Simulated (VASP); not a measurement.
# MoS2 in VASP: single point with PBEsol+D3(BJ)

Aim: the single point of MoS2 with PBEsol+D3(BJ).

Program: VASP 6.6.1. These are calculated values, not measurements. Logs are shortened: lines on timing, memory, paths and dates and some standing lists are left out, and cuts for length are marked.

## 1. The cell of the first run

The cell holds a slab with vacuum, 3 atoms: a = 3.149 Å, b = 3.149 Å, c = 24.520 Å, α = 90.00°, β = 90.00°, γ = 120.00°.

## 2. Single point, PBEsol+D3(BJ)

Input file INCAR:

```
SYSTEM = MoS2
ALGO = Normal
DIPOL = 0.5 0.5 0.366
EDIFF = 1E-6
ENCUT = 400
GGA = PS
GGA_COMPAT = .FALSE.
IDIPOL = 3
ISIF = 2
ISMEAR = 0
IVDW = 12
LASPH = .TRUE.
LCHARG = .TRUE.
LDIPOL = .TRUE.
LELF = .TRUE.
LREAL = .FALSE.
LVACPOTAV = .TRUE.
LVHAR = .TRUE.
LWAVE = .FALSE.
NBANDS = 20
NELM = 120
NELMDL = -8
PREC = Accurate
SIGMA = 0.04
```

Input file KPOINTS:

```
k-points
0
G
  12 12 1
  0 0 0
```

Input file POSCAR:

```
MoS2
1.0
    3.1491125346      0.0000000000      0.0000000000
   -1.5745562673      2.7272114543      0.0000000000
    0.0000000000      0.0000000000     24.5200000000
S Mo
2 1
Direct
    0.6666666667      0.3333333333      0.3023124703
    0.6666666667      0.3333333333      0.4288222332
    0.3333333333      0.6666666667      0.3656268864
```

Potentials or basis: VASP PAW PBE potentials, release 64 (S, Mo_sv).

Run with:

```
$ cat potpaw_PBE.64/S/POTCAR potpaw_PBE.64/Mo_sv/POTCAR > POTCAR
$ mpirun -np 1 vasp_std > vasp.out
```

OUTCAR:

```text
SYSTEM = MoS2
   EDIFF = 1E-6
   ENCUT = 400
   GGA = PS
   ISIF = 2
   ISMEAR = 0
   IVDW = 12
   LASPH = .TRUE.
   LREAL = .FALSE.
   NELM = 120
   NELMDL = -8
   PREC = Accurate
 IVDW          = 12

 ion  position               nearest neighbor table
   1  0.667  0.333  0.302-   3 2.39   3 2.39   3 2.39
   2  0.667  0.333  0.429-   3 2.39   3 2.39   3 2.39
   3  0.333  0.667  0.366-   2 2.39   2 2.39   2 2.39   1 2.39   1 2.39   1 2.39

  LATTYP: Found a hexagonal cell.
 ALAT       =     3.1491125346
 C/A-ratio  =     7.7863206635

  Lattice vectors:

 A1 = (   3.1491125346,   0.0000000000,   0.0000000000)
 A2 = (  -1.5745562673,   2.7272114543,   0.0000000000)
 A3 = (   0.0000000000,   0.0000000000,  24.5200000000)

Analysis of symmetry for initial positions (statically):
=====================================================================
 Subroutine PRICEL returns:
 Original cell was already a primitive cell.

 Routine SETGRP: Setting up the symmetry group for a
 hexagonal supercell.

 Subroutine GETGRP returns: Found  6 space group operations
 (whereof  6 operations were pure point group operations)
 out of a pool of 24 trial point group operations.

The static configuration has the point symmetry C_3v.

Analysis of symmetry for dynamics (positions and initial velocities):
=====================================================================
 Subroutine PRICEL returns:
 Original cell was already a primitive cell.

 Routine SETGRP: Setting up the symmetry group for a
 hexagonal supercell.

 Subroutine GETGRP returns: Found  6 space group operations
 (whereof  6 operations were pure point group operations)
 out of a pool of 24 trial point group operations.

The dynamic configuration has the point symmetry C_3v.

 Subroutine INISYM returns: Found  6 space group operations
 (whereof  6 operations are pure point group operations),
 and found     1 'primitive' translations

----------------------------------------------------------------------------------------

                                     Primitive cell

  volume of cell :     210.5850

  direct lattice vectors                    reciprocal lattice vectors
     3.149112535  0.000000000  0.000000000     0.317549782  0.183337452  0.000000000
    -1.574556267  2.727211454  0.000000000     0.000000000  0.366674905  0.000000000
     0.000000000  0.000000000 24.520000000     0.000000000  0.000000000  0.040783034

  length of vectors
     3.149112535  3.149112535 24.520000000     0.366674905  0.366674905  0.040783034

  position of ions in fractional coordinates (direct lattice)
     0.666666667  0.333333333  0.302312470
     0.666666667  0.333333333  0.428822233
     0.333333333  0.666666667  0.365626886

  ion indices of the primitive-cell ions
   primitive index   ion index
                 1           1
                 2           2
                 3           3

----------------------------------------------------------------------------------------

 KPOINTS: k-points

Automatic generation of k-mesh.
 Grid dimensions read from file:
 generate k-points for:   12   12    1

 Generating k-lattice:

  Cartesian coordinates                     Fractional coordinates (reciprocal lattice)
     0.026462482  0.015278121  0.000000000     0.083333333 -0.000000000  0.000000000
     0.000000000  0.030556242  0.000000000     0.000000000  0.083333333  0.000000000
     0.000000000  0.000000000  0.040783034     0.000000000  0.000000000  1.000000000

  Length of vectors
     0.030556242  0.030556242  0.040783034

  Shift w.r.t. Gamma in fractional coordinates (k-lattice)
     0.000000000  0.000000000  0.000000000

 Subroutine IBZKPT returns following result:
 ===========================================

 Found     19 irreducible k-points:

 Following reciprocal coordinates:
            Coordinates               Weight
  0.000000  0.000000  0.000000      1.000000
  0.083333 -0.000000  0.000000      6.000000
  0.166667  0.000000  0.000000      6.000000
  0.250000 -0.000000  0.000000      6.000000
  0.333333 -0.000000  0.000000      6.000000
  0.416667 -0.000000  0.000000      6.000000
[... 11 lines left out ...]
  0.333333  0.250000  0.000000     12.000000
  0.333333  0.333333  0.000000      2.000000
   k-points           NKPTS =     19   k-points in BZ     NKDIM =     19   number of bands    NBANDS=     20
   number of dos      NEDOS =    301   number of ions     NIONS =      3
   total plane-waves  NPLWV =  92160
   dimension x,y,z NGX =    24 NGY =   24 NGZ =  160
   dimension x,y,z NGXF=    48 NGYF=   48 NGZF=  320
   ions per type =               2   1
   NGX,Y,Z   is equivalent  to a cutoff of  12.67, 12.67, 10.85 a.u.
   NGXF,Y,Z  is equivalent  to a cutoff of  25.34, 25.34, 21.70 a.u.
 SYSTEM =  MoS2
   PREC   = accura    normal or accurate (medium, high low for compatibility)
   ISTART =      0    job   : 0-new  1-cont  2-samecut
   ICHARG =      2    charge: 1-file 2-atom 10-const
   ISPIN  =      1    spin polarized calculation?
   LNONCOLLINEAR =      F non collinear calculations
   LSORBIT =      F    spin-orbit coupling
   LASPH  =      T    aspherical Exc in radial PAW
   ENCUT  =  400.0 eV  29.40 Ry    5.42 a.u.   5.14  5.14 39.99*2*pi/ulx,y,z
   NELM   =    120;   NELMIN=  2; NELMDL= -8     # of ELM steps
   EDIFF  = 0.1E-05   stopping-criterion for ELM
   LREAL  =      F    real-space projection
   EDIFFG = 0.1E-04   stopping-criterion for IOM
   NSW    =      0    number of steps for IOM
   IBRION =     -1    ionic relax: 0-MD 1-quasi-New 2-CG
   NFREE  =      0    steps in history (QN), initial steepest desc. (CG)
   ISIF   =      2    stress and relaxation
   ISYM   =      2    0-nonsym 1-usesym 2-fastsym
   POTIM  = 0.5000    time-step for ionic-motion
   TEBEG  =    0.0;   TEEND  =   0.0 temperature during run
   PSTRESS=    0.0 pullay stress
   NELECT =      26.0000    total number of electrons
   NUPDOWN=      -1.0000    fix difference up-down
   EMIN   =  10.00;   EMAX   =-10.00  energy-range for DOS
   EFERMI =   0.00;   METHOD = LEGACY
   ISMEAR =     0;   SIGMA  =   0.04  broadening in eV -4-tet -1-fermi 0-gaus
   EFERMI_NEDOS =   21; number of points for ismear=-14 and -15
   IALGO  =     38    algorithm
   IMIX   =      4    mixing-type and parameters
     AMIX     =   0.40;   BMIX     =  1.00
     AMIX_MAG =   1.60;   BMIX_MAG =  1.00
  volume/ion in A,a.u.               =      70.20       473.70
  Fermi-wavevector in a.u.,A,eV,Ry     =   0.815186  1.540478  9.041459  0.664528
  Thomas-Fermi vector in A             =   1.925229
   LORBIT       =      0    0 simple, 1 ext, 2 COOP (PROOUT), +10 PAW based schemes
   GGA     = PS    functional components
   LHFCALC =     F    Hartree Fock is set to
   AEXX    =    0.0000 exact exchange contribution
   IVDW    =    12    specifies the selected vdW correction
   LEPSILON=     F    determine dielectric tensor
   LRPA    =     F    only Hartree local field effects (RPA)
 non-spin polarized calculation
 Gauss-broadening in eV      SIGMA  =   0.04
  energy-cutoff  :      400.00
  volume of cell :      210.59
 maximum number of plane-waves:      3854
 NGX is ok and might be reduce to    24
   NGX = 11   NGY = 11   NGZ = 79

 dipolmoment           0.000000      0.000000     -0.000062 electrons x Angstroem

 number of electron      26.0000001 magnetization

 dipolmoment           0.000000      0.000000      0.000116 electrons x Angstroem

 Free energy of the ion-electron system (eV)
  ---------------------------------------------------
  ext. energy  EPLUGINS =         0.00000000
  ---------------------------------------------------
  free energy    TOTEN  =       -23.42193818 eV

  energy without entropy =      -23.42193818  energy(sigma->0) =      -23.42193818

 E-fermi :  -2.4022     XC(G=0):  -3.1634

 val. band max:       -2.7343846043   @ k =   0.3333   0.3333   0.0000
 cond. band min:      -0.9637539463   @ k =   0.3333   0.3333   0.0000
 fundamental gap:      1.7706306580
 Fermi energy:        -2.4022004254

 k-point     1 :       0.0000    0.0000    0.0000
  band No.  band energies     occupation
      1     -63.4240      2.00000
      2     -37.6349      2.00000
      3     -37.3826      2.00000
      4     -37.3826      2.00000
      5     -16.9369      2.00000
      6     -15.5554      2.00000
[... 12 lines left out ...]
     19       2.9474      0.00000
     20       3.3793      0.00000

 k-point     2 :       0.0833   -0.0000    0.0000
  band No.  band energies     occupation
      1     -63.4211      2.00000
      2     -37.6292      2.00000
      3     -37.4117      2.00000
      4     -37.3892      2.00000
      5     -16.8280      2.00000
      6     -15.5118      2.00000
[... 12 lines left out ...]
     19       3.0861      0.00000
     20       3.5571      0.00000

 k-point     3 :       0.1667    0.0000    0.0000
  band No.  band energies     occupation
      1     -63.4131      2.00000
      2     -37.6134      2.00000
      3     -37.4909      2.00000
      4     -37.4071      2.00000
      5     -16.5183      2.00000
      6     -15.3881      2.00000
[... 12 lines left out ...]
     19       3.4914      0.00000
     20       3.9840      0.00000

 k-point     4 :       0.2500   -0.0000    0.0000
  band No.  band energies     occupation
      1     -63.4021      2.00000
      2     -37.5977      2.00000
      3     -37.5918      2.00000
      4     -37.4317      2.00000
      5     -16.0590      2.00000
      6     -15.2061      2.00000
[... 314 lines left out ...]
 k-point    18 :       0.3333    0.2500    0.0000
  band No.  band energies     occupation
      1     -63.3759      2.00000
      2     -37.7334      2.00000
      3     -37.6032      2.00000
      4     -37.5404      2.00000
      5     -14.7281      2.00000
      6     -14.6508      2.00000
[... 12 lines left out ...]
     19       5.5682      0.00000
     20       6.6546      0.00000

 k-point    19 :       0.3333    0.3333    0.0000
  band No.  band energies     occupation
      1     -63.3744      2.00000
      2     -37.7021      2.00000
      3     -37.6523      2.00000
      4     -37.5375      2.00000
      5     -14.6432      2.00000
      6     -14.6066      2.00000
[... 12 lines left out ...]
     19       4.9319      0.00000
     20       6.9486      0.00000

------------------------ aborting loop because EDIFF is reached ----------------------------------------

 Edisp (eV)   -0.73558

 E8    (eV) :    -0.4823

  FORCE on cell =-STRESS in cart. coord.  units (eV):
  Direction    XX          YY          ZZ          XY          YZ          ZX
  --------------------------------------------------------------------------------------
  -------------------------------------------------------------------------------------
  Total      -1.00416    -1.00416     0.00322    -0.00000     0.00000    -0.00000
  in kB      -7.63986    -7.63986     0.02449    -0.00000     0.00000    -0.00000
  external pressure =       -5.09 kB  Pullay stress =        0.00 kB

 VOLUME and BASIS-vectors are now :
 -----------------------------------------------------------------------------
  energy-cutoff  :      400.00
  volume of cell :      210.59
      direct lattice vectors                 reciprocal lattice vectors
     3.149112535  0.000000000  0.000000000     0.317549782  0.183337452  0.000000000
    -1.574556267  2.727211454  0.000000000     0.000000000  0.366674905  0.000000000
     0.000000000  0.000000000 24.520000000     0.000000000  0.000000000  0.040783034

 POSITION                                       TOTAL-FORCE (eV/Angst)
 -----------------------------------------------------------------------------------
      1.57456      0.90907      7.41270         0.000000     -0.000000     -0.015192
      1.57456      0.90907     10.51472         0.000000     -0.000000      0.061474
     -0.00000      1.81814      8.96517        -0.000000      0.000000     -0.046282
 -----------------------------------------------------------------------------------
    total drift:                                0.000000     -0.000000      0.000011

  FREE ENERGIE OF THE ION-ELECTRON SYSTEM (eV)
  ---------------------------------------------------
  free  energy   TOTEN  =       -24.1575192310 eV

  energy  without entropy=      -24.1575192310  energy(sigma->0) =      -24.15751923

 vacuum level on the upper side and lower side of the slab         3.229         3.227
```

Run time: 2.3 min. Hardware: 1 thread of Intel Xeon 8259CL, shared host; peak memory 0.29 GiB.

Results:

```
Free energy                : -24.1575 eV
Largest force              : 0.061 eV/Å
Band gap on the k mesh     : 1.77 eV
Dispersion energy per atom : -0.245 eV
```

Forces in eV/Å, atoms in the order of the input:
```
S    0.000  0.000 -0.015
S    0.000  0.000  0.061
Mo   0.000  0.000 -0.046
```

Caveat: the PAW data sets were made with another functional, which shifts forces and pressure a little.
